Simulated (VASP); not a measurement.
# LuAl3N4 (Im-3m) in VASP: single point with PBE

Aim: the single point of LuAl3N4 with PBE.

All numbers are computed with VASP 6.6.1; they aren't measurements. Logs are shortened: lines on timing, memory, paths and dates and some standing lists are left out, and cuts for length are marked.

## (1) The cell of the first run

Symmetry: Im-3m, No. 229, cubic system. The conventional cell has a = 5.463 Å, b = 5.463 Å, c = 5.463 Å, α = 90.00°, β = 90.00°, γ = 90.00°. Within 3.1 Å of Lu (site symmetry m-3m) lie 8 N at 2.37 Å and 6 Al at 2.73 Å. Al (site symmetry 4/mmm) has 8 N at 2.37 Å and 2 Lu at 2.73 Å and 4 Al at 2.73 Å within 3.1 Å. N (site symmetry -3m) has 2 Lu at 2.37 Å and 6 Al at 2.37 Å and 6 N at 2.73 Å within 3.1 Å.

The cell was generated, and may not be a known phase.

## (2) Single point, PBE

INCAR reads:

```
SYSTEM = LuAl3N4
ALGO = Normal ; EDIFF = 1E-6
ENCUT = 600 ; GGA = PE
GGA_COMPAT = .FALSE. ; ISIF = 2
ISMEAR = 0 ; LASPH = .TRUE.
LCHARG = .TRUE. ; LELF = .TRUE.
LREAL = .FALSE. ; LVHAR = .TRUE.
LWAVE = .FALSE. ; NBANDS = 37
NELM = 120 ; PREC = Accurate
SIGMA = 0.15
```

KPOINTS reads:

```
k-points
0
G
  3 3 3
  0 0 0
```

POSCAR reads:

```
LuAl3N4
1.0
   -2.7315383623      2.7315383623      2.7315383623
    2.7315383623     -2.7315383623      2.7315383623
    2.7315383623      2.7315383623     -2.7315383623
Lu Al N
1 3 4
Direct
    0.0000000000      0.0000000000      0.0000000000
    0.0000000000      0.5000000000      0.5000000000
    0.5000000000      0.0000000000      0.5000000000
    0.5000000000      0.5000000000      0.0000000000
    0.5000000000      0.5000000000      0.5000000000
    0.0000000000      0.0000000000      0.5000000000
    0.0000000000      0.5000000000      0.0000000000
    0.5000000000      0.0000000000      0.0000000000
```

Potentials or basis: VASP PAW PBE potentials, release 64 (Lu, Al, N).

Started as:

```console
> cat potpaw_PBE.64/Lu/POTCAR potpaw_PBE.64/Al/POTCAR potpaw_PBE.64/N/POTCAR > POTCAR
> mpirun -np 1 vasp_std > vasp.out
```

OUTCAR:

```text
SYSTEM = LuAl3N4
   EDIFF = 1E-6
   ENCUT = 600
   GGA = PE
   ISIF = 2
   ISMEAR = 0
   LASPH = .TRUE.
   LREAL = .FALSE.
   NELM = 120
   PREC = Accurate

 ion  position               nearest neighbor table
   1  0.000  0.000  0.000-   5 2.37   6 2.37   7 2.37   8 2.37   6 2.37   7 2.37   8 2.37   5 2.37
                             4 2.73   2 2.73   2 2.73   3 2.73   4 2.73   3 2.73
   2  0.000  0.500  0.500-   5 2.37   6 2.37   7 2.37   8 2.37   7 2.37   6 2.37   5 2.37   8 2.37
                             4 2.73   1 2.73   1 2.73   4 2.73   3 2.73   3 2.73
   3  0.500  0.000  0.500-   5 2.37   6 2.37   7 2.37   8 2.37   8 2.37   5 2.37   6 2.37   7 2.37
                             4 2.73   4 2.73   1 2.73   1 2.73   2 2.73   2 2.73
   4  0.500  0.500  0.000-   5 2.37   6 2.37   7 2.37   8 2.37   5 2.37   8 2.37   7 2.37   6 2.37
                             3 2.73   3 2.73   1 2.73   2 2.73   1 2.73   2 2.73
   5  0.500  0.500  0.500-   1 2.37   2 2.37   3 2.37   4 2.37   4 2.37   3 2.37   2 2.37   1 2.37

   6  0.000  0.000  0.500-   1 2.37   2 2.37   3 2.37   4 2.37   1 2.37   2 2.37   3 2.37   4 2.37

   7  0.000  0.500  0.000-   1 2.37   2 2.37   3 2.37   4 2.37   2 2.37   1 2.37   4 2.37   3 2.37

   8  0.500  0.000  0.000-   1 2.37   2 2.37   3 2.37   4 2.37   3 2.37   4 2.37   1 2.37   2 2.37

  LATTYP: Found a body centered cubic cell.
 ALAT       =     5.4630767246

  Lattice vectors:

 A1 = (  -2.7315383623,   2.7315383623,   2.7315383623)
 A2 = (   2.7315383623,  -2.7315383623,   2.7315383623)
 A3 = (   2.7315383623,   2.7315383623,  -2.7315383623)

Analysis of symmetry for initial positions (statically):
=====================================================================
 Subroutine PRICEL returns:
 Original cell was already a primitive cell.

 Routine SETGRP: Setting up the symmetry group for a
 body centered cubic supercell.

 Subroutine GETGRP returns: Found 48 space group operations
 (whereof 48 operations were pure point group operations)
 out of a pool of 48 trial point group operations.

The static configuration has the point symmetry O_h .

Analysis of symmetry for dynamics (positions and initial velocities):
=====================================================================
 Subroutine PRICEL returns:
 Original cell was already a primitive cell.

 Routine SETGRP: Setting up the symmetry group for a
 body centered cubic supercell.

 Subroutine GETGRP returns: Found 48 space group operations
 (whereof 48 operations were pure point group operations)
 out of a pool of 48 trial point group operations.

The dynamic configuration has the point symmetry O_h .

 Subroutine INISYM returns: Found 48 space group operations
 (whereof 48 operations are pure point group operations),
 and found     1 'primitive' translations

----------------------------------------------------------------------------------------

                                     Primitive cell

  volume of cell :      81.5233

  direct lattice vectors                    reciprocal lattice vectors
    -2.731538362  2.731538362  2.731538362     0.000000000  0.183047036  0.183047036
     2.731538362 -2.731538362  2.731538362     0.183047036  0.000000000  0.183047036
     2.731538362  2.731538362 -2.731538362     0.183047036  0.183047036  0.000000000

  length of vectors
     4.731163226  4.731163226  4.731163226     0.258867600  0.258867600  0.258867600

  position of ions in fractional coordinates (direct lattice)
     0.000000000  0.000000000  0.000000000
     0.000000000  0.500000000  0.500000000
     0.500000000  0.000000000  0.500000000
     0.500000000  0.500000000  0.000000000
     0.500000000  0.500000000  0.500000000
     0.000000000  0.000000000  0.500000000
     0.000000000  0.500000000  0.000000000
     0.500000000  0.000000000  0.000000000

  ion indices of the primitive-cell ions
   primitive index   ion index
                 1           1
                 2           2
                 3           3
                 4           4
                 5           5
                 6           6
                 7           7
                 8           8

----------------------------------------------------------------------------------------

 KPOINTS: k-points

Automatic generation of k-mesh.
 Grid dimensions read from file:
 generate k-points for:    3    3    3

 Generating k-lattice:

  Cartesian coordinates                     Fractional coordinates (reciprocal lattice)
     0.000000000  0.061015679  0.061015679     0.333333333  0.000000000  0.000000000
     0.061015679  0.000000000  0.061015679     0.000000000  0.333333333  0.000000000
     0.061015679  0.061015679  0.000000000     0.000000000  0.000000000  0.333333333

  Length of vectors
     0.086289200  0.086289200  0.086289200

  Shift w.r.t. Gamma in fractional coordinates (k-lattice)
     0.000000000  0.000000000  0.000000000

 Subroutine IBZKPT returns following result:
 ===========================================

 Found      4 irreducible k-points:

 Following reciprocal coordinates:
            Coordinates               Weight
  0.000000  0.000000  0.000000      1.000000
  0.333333  0.000000  0.000000     12.000000
  0.333333  0.333333  0.000000      8.000000
 -0.333333  0.333333  0.333333      6.000000
   k-points           NKPTS =      4   k-points in BZ     NKDIM =      4   number of bands    NBANDS=     37
   number of dos      NEDOS =    301   number of ions     NIONS =      8
   total plane-waves  NPLWV =  64000
   dimension x,y,z NGX =    40 NGY =   40 NGZ =   40
   dimension x,y,z NGXF=    80 NGYF=   80 NGZF=   80
   ions per type =               1   3   4
   NGX,Y,Z   is equivalent  to a cutoff of  14.06, 14.06, 14.06 a.u.
   NGXF,Y,Z  is equivalent  to a cutoff of  28.11, 28.11, 28.11 a.u.
 SYSTEM =  LuAl3N4
   PREC   = accura    normal or accurate (medium, high low for compatibility)
   ISTART =      0    job   : 0-new  1-cont  2-samecut
   ICHARG =      2    charge: 1-file 2-atom 10-const
   ISPIN  =      1    spin polarized calculation?
   LNONCOLLINEAR =      F non collinear calculations
   LSORBIT =      F    spin-orbit coupling
   LASPH  =      T    aspherical Exc in radial PAW
   ENCUT  =  600.0 eV  44.10 Ry    6.64 a.u.   9.45  9.45  9.45*2*pi/ulx,y,z
   NELM   =    120;   NELMIN=  2; NELMDL= -5     # of ELM steps
   EDIFF  = 0.1E-05   stopping-criterion for ELM
   LREAL  =      F    real-space projection
   EDIFFG = 0.1E-04   stopping-criterion for IOM
   NSW    =      0    number of steps for IOM
   IBRION =     -1    ionic relax: 0-MD 1-quasi-New 2-CG
   NFREE  =      0    steps in history (QN), initial steepest desc. (CG)
   ISIF   =      2    stress and relaxation
   ISYM   =      2    0-nonsym 1-usesym 2-fastsym
   POTIM  = 0.5000    time-step for ionic-motion
   TEBEG  =    0.0;   TEEND  =   0.0 temperature during run
   PSTRESS=    0.0 pullay stress
   NELECT =      54.0000    total number of electrons
   NUPDOWN=      -1.0000    fix difference up-down
   EMIN   =  10.00;   EMAX   =-10.00  energy-range for DOS
   EFERMI =   0.00;   METHOD = LEGACY
   ISMEAR =     0;   SIGMA  =   0.15  broadening in eV -4-tet -1-fermi 0-gaus
   EFERMI_NEDOS =   21; number of points for ismear=-14 and -15
   IALGO  =     38    algorithm
   IMIX   =      4    mixing-type and parameters
     AMIX     =   0.40;   BMIX     =  1.00
     AMIX_MAG =   1.60;   BMIX_MAG =  1.00
  volume/ion in A,a.u.               =      10.19        68.77
  Fermi-wavevector in a.u.,A,eV,Ry     =   1.427071  2.696772 27.708678  2.036530
  Thomas-Fermi vector in A             =   2.547280
   LORBIT       =      0    0 simple, 1 ext, 2 COOP (PROOUT), +10 PAW based schemes
   GGA     = PE    functional components
   LHFCALC =     F    Hartree Fock is set to
   AEXX    =    0.0000 exact exchange contribution
   IVDW    =     0    specifies the selected vdW correction
   LEPSILON=     F    determine dielectric tensor
   LRPA    =     F    only Hartree local field effects (RPA)
 non-spin polarized calculation
 Gauss-broadening in eV      SIGMA  =   0.15
  energy-cutoff  :      600.00
  volume of cell :       81.52
 maximum number of plane-waves:      2738
 NGX is ok and might be reduce to    40

 number of electron      53.9999999 magnetization

 Free energy of the ion-electron system (eV)
  ---------------------------------------------------
  ext. energy  EPLUGINS =         0.00000000
  ---------------------------------------------------
  free energy    TOTEN  =       -48.14663099 eV

  energy without entropy =      -48.07069914  energy(sigma->0) =      -48.10866506

 E-fermi :   8.1795     XC(G=0): -12.2127

 val. band max:        8.1598589530   @ k =   0.3333   0.0000   0.0000
 cond. band min:       8.1970985259   @ k =   0.3333   0.0000   0.0000
 fundamental gap:      0.0372395728
 Fermi energy:         8.1795399717

 k-point     1 :       0.0000    0.0000    0.0000
  band No.  band energies     occupation
      1     -46.7729      2.00000
      2     -17.6961      2.00000
      3     -17.6961      2.00000
      4     -17.6961      2.00000
      5      -8.4994      2.00000
      6      -5.1806      2.00000
[... 29 lines left out ...]
     36      14.3908      0.00000
     37      16.5004      0.00000

 k-point     2 :       0.3333    0.0000    0.0000
  band No.  band energies     occupation
      1     -46.7726      2.00000
      2     -17.7564      2.00000
      3     -17.7192      2.00000
      4     -17.6966      2.00000
      5      -7.6117      2.00000
      6      -5.8636      2.00000
[... 29 lines left out ...]
     36      14.8860      0.00000
     37      15.4026      0.00000

 k-point     3 :       0.3333    0.3333    0.0000
  band No.  band energies     occupation
      1     -46.7724      2.00000
      2     -17.7527      2.00000
      3     -17.7527      2.00000
      4     -17.7081      2.00000
      5      -6.4572      2.00000
      6      -6.2028      2.00000
[... 29 lines left out ...]
     36      14.4132      0.00000
     37      14.9833      0.00000

 k-point     4 :      -0.3333    0.3333    0.3333
  band No.  band energies     occupation
      1     -46.7724      2.00000
      2     -17.7514      2.00000
      3     -17.7439      2.00000
      4     -17.7439      2.00000
      5      -6.8398      2.00000
      6      -5.8417      2.00000
[... 29 lines left out ...]
     36      14.2570      0.00000
     37      15.2893      0.00000

------------------------ aborting loop because EDIFF is reached ----------------------------------------

  FORCE on cell =-STRESS in cart. coord.  units (eV):
  Direction    XX          YY          ZZ          XY          YZ          ZX
  --------------------------------------------------------------------------------------
  -------------------------------------------------------------------------------------
  Total       -0.1329460     -0.1329460     -0.1329460      0.0000000     -0.0000000      0.0000000
  in kB       -2.6127857     -2.6127857     -2.6127857      0.0000000     -0.0000000      0.0000000
  external PRESSURE =      -2.6127857 kB  Pullay stress =       0.0000000 kB

 VOLUME and BASIS-vectors are now :
 -----------------------------------------------------------------------------
  energy-cutoff  :      600.00
  volume of cell :       81.52
      direct lattice vectors                 reciprocal lattice vectors
    -2.731538362  2.731538362  2.731538362     0.000000000  0.183047036  0.183047036
     2.731538362 -2.731538362  2.731538362     0.183047036  0.000000000  0.183047036
     2.731538362  2.731538362 -2.731538362     0.183047036  0.183047036  0.000000000

 POSITION                                       TOTAL-FORCE (eV/Angst)
 -----------------------------------------------------------------------------------
      0.00000      0.00000      0.00000        -0.000000      0.000000     -0.000000
      2.73154      0.00000      0.00000        -0.000000      0.000000      0.000000
      0.00000      2.73154      0.00000        -0.000000      0.000000     -0.000000
      0.00000      0.00000      2.73154        -0.000000      0.000000     -0.000000
      1.36577      1.36577      1.36577         0.000000      0.000000     -0.000000
      1.36577      1.36577     -1.36577         0.000000     -0.000000      0.000000
      1.36577     -1.36577      1.36577        -0.000000     -0.000000      0.000000
     -1.36577      1.36577      1.36577         0.000000     -0.000000      0.000000
 -----------------------------------------------------------------------------------
    total drift:                                0.000000     -0.000000      0.000000

  FREE ENERGIE OF THE ION-ELECTRON SYSTEM (eV)
  ---------------------------------------------------
  free  energy   TOTEN  =       -48.1466309860 eV

  energy  without entropy=      -48.0706991386  energy(sigma->0) =      -48.10866506
```

Wall time 37 s (1 thread of Intel Xeon 8481C, shared host); peak memory 0.25 GiB.

Results:

```
Free energy            : -48.1466 eV
Pressure               : -0.3 GPa
Band gap on the k mesh : 0.04 eV
```

Caveat: the k points lie up to 0.54 Å⁻¹ apart; semilocal functionals underestimate gaps, and a narrow one can read as zero; spin-orbit coupling is left out, which moves the levels of the heavy elements; an odd mesh through Γ misses points on the zone boundary, where band edges can lie.
